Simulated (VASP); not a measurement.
# Te2Mo in VASP: single point with LDA

Aim: the single point of Te2Mo with LDA.

Everything below comes from runs of VASP 6.6.1. Logs are shortened: lines on timing, memory, paths and dates and some standing lists are left out, and cuts for length are marked.

### Step 1. The cell of the first run

The cell holds a slab with vacuum, 12 atoms: a = 3.471 Å, b = 3.471 Å, c = 35.873 Å, α = 90.00°, β = 90.00°, γ = 120.00°.

### Step 2. Single point, LDA (31.20 Å³/atom)

File INCAR:

```
SYSTEM = Te2Mo
PREC = Accurate
ENCUT = 520
EDIFF = 1E-6
ISMEAR = 0
SIGMA = 0.02
LREAL = .False.
LASPH = .True.
NELM = 80
ALGO = Normal
ISIF = 2
LWAVE = .False.
LCHARG = .False.
GGA = CA
NBANDS = 64
```

File KPOINTS:

```
regular mesh
0
Gamma
  12 12 1
  0 0 0
```

File POSCAR:

```
Te2Mo
1.0
    3.4714140899      0.0000000000      0.0000000000
   -1.7357070449      3.0063327889      0.0000000000
    0.0000000000      0.0000000000     35.8728309767
Te Mo
8 4
Direct
    0.3333333333      0.6666666667      0.8539111040
    0.3333333333      0.6666666667      0.2376899915
    0.6666666667      0.3333333333      0.6622431656
    0.6666666667      0.3333333333      0.0459200909
    0.6666666667      0.3333333333      0.7623100085
    0.6666666667      0.3333333333      0.1460888960
    0.3333333333      0.6666666667      0.9540799091
    0.3333333333      0.6666666667      0.3377568344
    0.3333333333      0.6666666667      0.7121956160
    0.3333333333      0.6666666667      0.0960048610
    0.6666666667      0.3333333333      0.9039951390
    0.6666666667      0.3333333333      0.2878043840
```

Potentials or basis: VASP PAW LDA potentials, release 64 (Te, Mo_sv).

Launch:

```sh
$ cat potpaw_LDA.64/Te/POTCAR potpaw_LDA.64/Mo_sv/POTCAR > POTCAR
$ mpirun -np 1 vasp_std > vasp.out
```

OUTCAR:

```text
SYSTEM = Te2Mo
   PREC = Accurate
   ENCUT = 520
   EDIFF = 1E-6
   ISMEAR = 0
   LREAL = .False.
   LASPH = .True.
   NELM = 80
   ISIF = 2
   GGA = CA

 ion  position               nearest neighbor table
   1  0.333  0.667  0.854-  11 2.69  11 2.69  11 2.69   7 3.59
   2  0.333  0.667  0.238-  12 2.69  12 2.69  12 2.69   8 3.59
   3  0.667  0.333  0.662-   9 2.69   9 2.69   9 2.69   5 3.59
   4  0.667  0.333  0.046-  10 2.69  10 2.69  10 2.69   6 3.59
   5  0.667  0.333  0.762-   9 2.69   9 2.69   9 2.69   3 3.59
   6  0.667  0.333  0.146-  10 2.69  10 2.69  10 2.69   4 3.59
   7  0.333  0.667  0.954-  11 2.69  11 2.69  11 2.69   1 3.59
   8  0.333  0.667  0.338-  12 2.69  12 2.69  12 2.69   2 3.59
   9  0.333  0.667  0.712-   3 2.69   3 2.69   3 2.69   5 2.69   5 2.69   5 2.69
  10  0.333  0.667  0.096-   6 2.69   6 2.69   6 2.69   4 2.69   4 2.69   4 2.69
  11  0.667  0.333  0.904-   1 2.69   1 2.69   1 2.69   7 2.69   7 2.69   7 2.69
  12  0.667  0.333  0.288-   8 2.69   8 2.69   8 2.69   2 2.69   2 2.69   2 2.69

  LATTYP: Found a hexagonal cell.
 ALAT       =     3.4714140899
 C/A-ratio  =    10.3337804271

  Lattice vectors:

 A1 = (   3.4714140899,   0.0000000000,   0.0000000000)
 A2 = (  -1.7357070449,   3.0063327889,   0.0000000000)
 A3 = (   0.0000000000,   0.0000000000,  35.8728309767)

Analysis of symmetry for initial positions (statically):
=====================================================================
 Subroutine PRICEL returns:
 Original cell was already a primitive cell.

 Routine SETGRP: Setting up the symmetry group for a
 hexagonal supercell.

 Subroutine GETGRP returns: Found 12 space group operations
 (whereof 12 operations were pure point group operations)
 out of a pool of 24 trial point group operations.

The static configuration has the point symmetry D_3d.

Analysis of symmetry for dynamics (positions and initial velocities):
=====================================================================
 Subroutine PRICEL returns:
 Original cell was already a primitive cell.

 Routine SETGRP: Setting up the symmetry group for a
 hexagonal supercell.

 Subroutine GETGRP returns: Found 12 space group operations
 (whereof 12 operations were pure point group operations)
 out of a pool of 24 trial point group operations.

The dynamic configuration has the point symmetry D_3d.

 Subroutine INISYM returns: Found 12 space group operations
 (whereof 12 operations are pure point group operations),
 and found     1 'primitive' translations

----------------------------------------------------------------------------------------

                                     Primitive cell

  volume of cell :     374.3770

  direct lattice vectors                    reciprocal lattice vectors
     3.471414090  0.000000000  0.000000000     0.288067045  0.166315586  0.000000000
    -1.735707045  3.006332789  0.000000000     0.000000000  0.332631172  0.000000000
     0.000000000  0.000000000 35.872830977     0.000000000  0.000000000  0.027876250

  length of vectors
     3.471414090  3.471414090 35.872830977     0.332631172  0.332631172  0.027876250

  position of ions in fractional coordinates (direct lattice)
     0.333333333  0.666666667  0.853911104
     0.333333333  0.666666667  0.237689991
     0.666666667  0.333333333  0.662243166
     0.666666667  0.333333333  0.045920091
     0.666666667  0.333333333  0.762310009
     0.666666667  0.333333333  0.146088896
     0.333333333  0.666666667  0.954079909
     0.333333333  0.666666667  0.337756834
     0.333333333  0.666666667  0.712195616
     0.333333333  0.666666667  0.096004861
     0.666666667  0.333333333  0.903995139
     0.666666667  0.333333333  0.287804384

  ion indices of the primitive-cell ions
   primitive index   ion index
                 1           1
                 2           2
                 3           3
                 4           4
                 5           5
                 6           6
                 7           7
                 8           8
                 9           9
                10          10
                11          11
                12          12

----------------------------------------------------------------------------------------

 KPOINTS: regular mesh

Automatic generation of k-mesh.
 Grid dimensions read from file:
 generate k-points for:   12   12    1

 Generating k-lattice:

  Cartesian coordinates                     Fractional coordinates (reciprocal lattice)
     0.024005587  0.013859632  0.000000000     0.083333333  0.000000000  0.000000000
     0.000000000  0.027719264  0.000000000     0.000000000  0.083333333  0.000000000
     0.000000000  0.000000000  0.027876250     0.000000000  0.000000000  1.000000000

  Length of vectors
     0.027719264  0.027719264  0.027876250

  Shift w.r.t. Gamma in fractional coordinates (k-lattice)
     0.000000000  0.000000000  0.000000000

 Subroutine IBZKPT returns following result:
 ===========================================

 Found     19 irreducible k-points:

 Following reciprocal coordinates:
            Coordinates               Weight
  0.000000  0.000000  0.000000      1.000000
  0.083333  0.000000  0.000000      6.000000
  0.166667  0.000000  0.000000      6.000000
  0.250000  0.000000  0.000000      6.000000
  0.333333  0.000000  0.000000      6.000000
  0.416667  0.000000  0.000000      6.000000
[... 11 lines left out ...]
  0.333333  0.250000  0.000000     12.000000
  0.333333  0.333333  0.000000      2.000000
   k-points           NKPTS =     19   k-points in BZ     NKDIM =     19   number of bands    NBANDS=     64
   number of dos      NEDOS =    301   number of ions     NIONS =     12
   total plane-waves  NPLWV = 211680
   dimension x,y,z NGX =    28 NGY =   28 NGZ =  270
   dimension x,y,z NGXF=    56 NGYF=   56 NGZF=  540
   ions per type =               8   4
   NGX,Y,Z   is equivalent  to a cutoff of  13.41, 13.41, 12.51 a.u.
   NGXF,Y,Z  is equivalent  to a cutoff of  26.82, 26.82, 25.03 a.u.
 SYSTEM =  Te2Mo
   PREC   = accura    normal or accurate (medium, high low for compatibility)
   ISTART =      0    job   : 0-new  1-cont  2-samecut
   ICHARG =      2    charge: 1-file 2-atom 10-const
   ISPIN  =      1    spin polarized calculation?
   LNONCOLLINEAR =      F non collinear calculations
   LSORBIT =      F    spin-orbit coupling
   LASPH  =      T    aspherical Exc in radial PAW
   ENCUT  =  520.0 eV  38.22 Ry    6.18 a.u.   6.45  6.45 66.70*2*pi/ulx,y,z
   NELM   =     80;   NELMIN=  2; NELMDL= -5     # of ELM steps
   EDIFF  = 0.1E-05   stopping-criterion for ELM
   LREAL  =      F    real-space projection
   EDIFFG = 0.1E-04   stopping-criterion for IOM
   NSW    =      0    number of steps for IOM
   IBRION =     -1    ionic relax: 0-MD 1-quasi-New 2-CG
   NFREE  =      0    steps in history (QN), initial steepest desc. (CG)
   ISIF   =      2    stress and relaxation
   ISYM   =      2    0-nonsym 1-usesym 2-fastsym
   POTIM  = 0.5000    time-step for ionic-motion
   TEBEG  =    0.0;   TEEND  =   0.0 temperature during run
   PSTRESS=    0.0 pullay stress
   NELECT =     104.0000    total number of electrons
   NUPDOWN=      -1.0000    fix difference up-down
   EMIN   =  10.00;   EMAX   =-10.00  energy-range for DOS
   EFERMI =   0.00;   METHOD = LEGACY
   ISMEAR =     0;   SIGMA  =   0.02  broadening in eV -4-tet -1-fermi 0-gaus
   EFERMI_NEDOS =   21; number of points for ismear=-14 and -15
   IALGO  =     38    algorithm
   IMIX   =      4    mixing-type and parameters
     AMIX     =   0.40;   BMIX     =  1.00
     AMIX_MAG =   1.60;   BMIX_MAG =  1.00
  volume/ion in A,a.u.               =      31.20       210.54
  Fermi-wavevector in a.u.,A,eV,Ry     =   1.068193  2.018591 15.524730  1.141035
  Thomas-Fermi vector in A             =   2.203833
   LORBIT       =      0    0 simple, 1 ext, 2 COOP (PROOUT), +10 PAW based schemes
   GGA     = CA    functional components
   LHFCALC =     F    Hartree Fock is set to
   AEXX    =    0.0000 exact exchange contribution
   IVDW    =     0    specifies the selected vdW correction
   LEPSILON=     F    determine dielectric tensor
   LRPA    =     F    only Hartree local field effects (RPA)
 non-spin polarized calculation
 Gauss-broadening in eV      SIGMA  =   0.02
  energy-cutoff  :      520.00
  volume of cell :      374.38
 maximum number of plane-waves:     10155
 NGX is ok and might be reduce to    28

 number of electron     103.9999996 magnetization

 Free energy of the ion-electron system (eV)
  ---------------------------------------------------
  ext. energy  EPLUGINS =         0.00000000
  ---------------------------------------------------
  free energy    TOTEN  =       -82.37031106 eV

  energy without entropy =      -82.37031106  energy(sigma->0) =      -82.37031106

 E-fermi :   5.5399     XC(G=0):  -8.6589

 val. band max:        5.4270541414   @ k =   0.0000   0.0000   0.0000
 cond. band min:       6.1992705445   @ k =   0.2500   0.1667   0.0000
 fundamental gap:      0.7722164031
 Fermi energy:         5.5398821695

 k-point     1 :       0.0000    0.0000    0.0000
  band No.  band energies     occupation
      1     -55.0069      2.00000
      2     -55.0069      2.00000
      3     -55.0021      2.00000
      4     -55.0021      2.00000
      5     -29.3969      2.00000
      6     -29.3969      2.00000
[... 56 lines left out ...]
     63       8.8427      0.00000
     64       8.8442      0.00000

 k-point     2 :       0.0833    0.0000    0.0000
  band No.  band energies     occupation
      1     -55.0061      2.00000
      2     -55.0061      2.00000
      3     -55.0013      2.00000
      4     -55.0013      2.00000
      5     -29.3945      2.00000
      6     -29.3945      2.00000
[... 1195 lines left out ...]
     63       7.9225      0.00000
     64       7.9225      0.00000

------------------------ aborting loop because EDIFF is reached ----------------------------------------

  FORCE on cell =-STRESS in cart. coord.  units (eV):
  Direction    XX          YY          ZZ          XY          YZ          ZX
  --------------------------------------------------------------------------------------
  -------------------------------------------------------------------------------------
  Total        0.4176074      0.4176074      0.7422119      0.0000000      0.0000000      0.0000000
  in kB        1.7871854      1.7871854      3.1763576      0.0000000      0.0000000      0.0000000
  external PRESSURE =       2.2502428 kB  Pullay stress =       0.0000000 kB

 VOLUME and BASIS-vectors are now :
 -----------------------------------------------------------------------------
  energy-cutoff  :      520.00
  volume of cell :      374.38
      direct lattice vectors                 reciprocal lattice vectors
     3.471414090  0.000000000  0.000000000     0.288067045  0.166315586  0.000000000
    -1.735707045  3.006332789  0.000000000     0.000000000  0.332631172  0.000000000
     0.000000000  0.000000000 35.872830977     0.000000000  0.000000000  0.027876250

 POSITION                                       TOTAL-FORCE (eV/Angst)
 -----------------------------------------------------------------------------------
     -0.00000      2.00422     30.63221        -0.000000     -0.000000     -0.057573
     -0.00000      2.00422      8.52661        -0.000000      0.000000     -0.058697
      1.73571      1.00211     23.75654         0.000000      0.000000     -0.058056
      1.73571      1.00211      1.64728        -0.000000      0.000000     -0.058400
      1.73571      1.00211     27.34622        -0.000000     -0.000000      0.058697
      1.73571      1.00211      5.24062        -0.000000      0.000000      0.057573
     -0.00000      2.00422     34.22555        -0.000000     -0.000000      0.058400
     -0.00000      2.00422     12.11629        -0.000000     -0.000000      0.058056
     -0.00000      2.00422     25.54847        -0.000000     -0.000000      0.000477
     -0.00000      2.00422      3.44397         0.000000      0.000000      0.000325
      1.73571      1.00211     32.42886         0.000000      0.000000     -0.000325
      1.73571      1.00211     10.32436         0.000000      0.000000     -0.000477
 -----------------------------------------------------------------------------------
    total drift:                                0.000000     -0.000000      0.000000

  FREE ENERGIE OF THE ION-ELECTRON SYSTEM (eV)
  ---------------------------------------------------
  free  energy   TOTEN  =       -82.3703110616 eV

  energy  without entropy=      -82.3703110616  energy(sigma->0) =      -82.37031106
```

Run time: 21 min. Hardware: 1 thread of Intel Xeon 8481C, shared host; peak memory 0.58 GiB.

Results:

```yaml
Free_energy: -82.3703 eV
Largest_force: 0.059 eV/Å
Band_gap_on_the_k_mesh: 0.77 eV (least direct gap 1.14 eV)
```

Forces on the atoms (eV/Å):
```
Te   0.000  0.000 -0.058
Te   0.000  0.000 -0.059
Te   0.000  0.000 -0.058
Te   0.000  0.000 -0.058
Te   0.000  0.000  0.059
Te   0.000  0.000  0.058
Te   0.000  0.000  0.058
Te   0.000  0.000  0.058
Mo   0.000  0.000  0.000
Mo   0.000  0.000  0.000
Mo   0.000  0.000  0.000
Mo   0.000  0.000  0.000
```

Caveat: there is no dipole correction, which matters where the two faces differ; spin-orbit coupling is left out, which moves the levels of the heavy elements.
